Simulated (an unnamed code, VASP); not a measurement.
**InB2As3 in VASP and in the unnamed code**

Contents of INCAR:

```
PREC = Accurate ; ENCUT = 600
EDIFF = 1E-6 ; ISMEAR = 0
SIGMA = 0.1 ; LREAL = F
LASPH = T ; NELM = 60
ALGO = Normal ; ISIF = 3
LWAVE = F ; LCHARG = F
GGA = PE ; IBRION = 2
NSW = 90 ; EDIFFG = -0.04
```

The input KPOINTS:

```
Automatic mesh
0
Gamma
  4 4 4
```

File POSCAR:

```
InB2As3
1.0
    2.0344296200     -6.8330299700      0.0000000000
    2.0344296200      6.8330299700      0.0000000000
    0.0000000000      0.0000000000      4.2103850600
In B As
1 2 3
Direct
    0.0000000000      0.0000000000      0.0000000000
    0.1250000000      0.8750000000      0.5000000000
    0.8750000000      0.1250000000      0.5000000000
    0.5000000000      0.5000000000      0.5000000000
    0.3150000000      0.6850000000      0.0000000000
    0.6850000000      0.3150000000      0.0000000000
```

Input for the unnamed code:

```yaml
crystal:
  lattice:
    - [2.03442962, -6.83302997, 0.0]
    - [2.03442962, 6.83302997, 0.0]
    - [0.0, 0.0, 4.21038506]
  atoms:
    - { symbol: In, position: [0.0, 0.0, 0.0] }
    - { symbol: B, position: [0.125, 0.875, 0.5] }
    - { symbol: B, position: [0.875, 0.125, 0.5] }
    - { symbol: As, position: [0.5, 0.5, 0.5] }
    - { symbol: As, position: [0.315, 0.685, 0.0] }
    - { symbol: As, position: [0.685, 0.315, 0.0] }
basis:
  ecutwfc: 420
kpoints:
  mp_grid: { grid: [4, 4, 4] }
hamiltonian:
  xc: pbe
scf:
  occupations: { method: gaussian, width: 0.1 }
  lower_state_search: "off"
output:
  forces: true
  stress: true
  eigenvalues: true
relax:
  adjacent_minimum: "off"
  f_tol: 0.04
  max_steps: 70
  cell: { stress_tol: 0.4 }
```

Change from the starting cell: species swapped into the TlAg3Te2 type (Cmmm, No. 65).

Alike in both runs: task relaxation of cell and atoms; functional PBE; k mesh 4 × 4 × 4; occupations gaussian, width 0.1 eV; no spin polarisation.

```csv
,VASP,unnamed code
version,VASP 6.6.1,unnamed code
potentials or method,"VASP PAW PBE potentials, release 64 (In_d, B, As), cutoff 600 eV","scalar-relativistic, plane waves, PAW"
valence electrons in the cell,34,64
```

|  | VASP | unnamed code | unnamed code less VASP |
| --- | --- | --- | --- |
| gap on the k mesh at the Fermi level, each at its own relaxed structure (eV) | none | none | - |
| relaxed volume (Å³/atom) | 23.04 | 21.42 | -1.616 |
| relaxed length of the cell vector where the two differ most in proportion (Å) | 5.765 | 5.211 | -0.5538 |

A gap of «none» marks a metal or a gap that the smearing closes. One of these differences is far larger than is usual between the two programs; its cause wasn't traced. VASP's potentials hold 34 valence electrons a cell and the unnamed code's 64, so a difference there can come from the potentials and not from the codes.

The k mesh is coarse, so the values compare programs but aren't converged. Noted on VASP's run: the volume moved by over 15 %.

Run times:

|  | VASP | unnamed code |
| --- | --- | --- |
| wall time | not given | 118 s |
| run on | 1 core | 1 thread |
| processor | Intel Xeon 6975P-C (Granite Rapids) | Intel Xeon Platinum 8259CL (Skylake/Cascade Lake) |
| launch command | `mpirun -np 1 vasp_std > vasp.out` | `dft run input.yaml --threads 1 --pin off --max-ram 2560MiB --backend cpu --events-out ev --progress --plain --runs-dir out` |

Each time is that of a single run on a shared host, so it is rough. The unnamed code's time covers its whole relaxation, of 18 steps. The unnamed code was a development build. These times show the scale of the cost.
